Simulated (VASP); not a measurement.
Write the native input for VASP 6.6.1 that does the following.

```
Task                   : single point
Functional             : r2SCAN
Potentials or basis    : VASP PAW PBE potentials, release 64 (Sn_d, Te, W_sv)
Cutoff                 : 550 eV
k mesh                 : 6 × 6 × 8
Occupations            : gaussian, width 0.1 eV
Spin                   : no spin polarisation
Dipole correction      : no
Further INCAR settings : ALGO = Normal; EDIFF = 1e-06; NBANDS = 39
```

Crystal: Sn3TeW.

```xyz
5
Lattice="6.4619 0.0000 0.0000 -3.2310 5.5962 0.0000 0.0000 0.0000 4.9872" Properties=species:S:1:pos:R:3 pbc="T T T"
Sn    3.2310    0.0000    0.0000
Sn   -1.6155    2.7981    0.0000
Sn    1.6155    2.7981    0.0000
Te    0.0000    0.0000    0.0000
W     0.0000    0.0000    2.4936
```

One way to write it, as run:

POSCAR

```
Sn3TeW
1.0
    6.4619446225      0.0000000000      0.0000000000
   -3.2309723113      5.5962082009      0.0000000000
    0.0000000000      0.0000000000      4.9872265698
Sn Te W
3 1 1
Direct
    0.5000000000      0.0000000000      0.0000000000
    0.0000000000      0.5000000000      0.0000000000
    0.5000000000      0.5000000000      0.0000000000
    0.0000000000      0.0000000000      0.0000000000
    0.0000000000      0.0000000000      0.5000000000
```

INCAR.step1

```
SYSTEM = Sn3TeW
PREC = Accurate
ENCUT = 550
ISMEAR = 0
SIGMA = 0.1
LREAL = .False.
LASPH = .True.
NELM = 120
NBANDS = 39
GGA = PE
ALGO = Normal
EDIFF = 1E-5
LWAVE = .True.
LCHARG = .False.
GGA_COMPAT = .False.
```

INCAR.step2

```
SYSTEM = Sn3TeW
PREC = Accurate
ENCUT = 550
EDIFF = 1E-6
ISMEAR = 0
SIGMA = 0.1
LREAL = .False.
LASPH = .True.
NELM = 120
ALGO = Normal
ISIF = 2
LWAVE = .False.
LCHARG = .True.
METAGGA = R2SCAN
LMIXTAU = .True.
LELF = .True.
LVHAR = .True.
NBANDS = 39
ISTART = 1
GGA_COMPAT = .False.
```

KPOINTS

```
regular mesh
0
Gamma
  6 6 8
  0 0 0
```

Potentials or basis: VASP PAW PBE potentials, release 64 (Sn_d, Te, W_sv).

Launch:

```sh
$ cat potpaw_PBE.64/Sn_d/POTCAR potpaw_PBE.64/Te/POTCAR potpaw_PBE.64/W_sv/POTCAR > POTCAR
$ cp INCAR.step1 INCAR
$ mpirun -np 1 vasp_std > vasp.out
$ cp INCAR.step2 INCAR
$ mpirun -np 1 vasp_std > vasp.out
```

It gave:

```yaml
Pressure: -1.2 GPa
Band_gap_on_the_k_mesh: zero (bands 31 and 32 overlap by 0.62 eV)
```

Caveat: the PAW data sets were made with another functional, which shifts forces and pressure a little; spin-orbit coupling is left out, which moves the levels of the heavy elements.

Run time: 20 min on 1 thread of Oxide Virtual Turin-like Processor, on a shared host, peak memory 0.48 GiB.
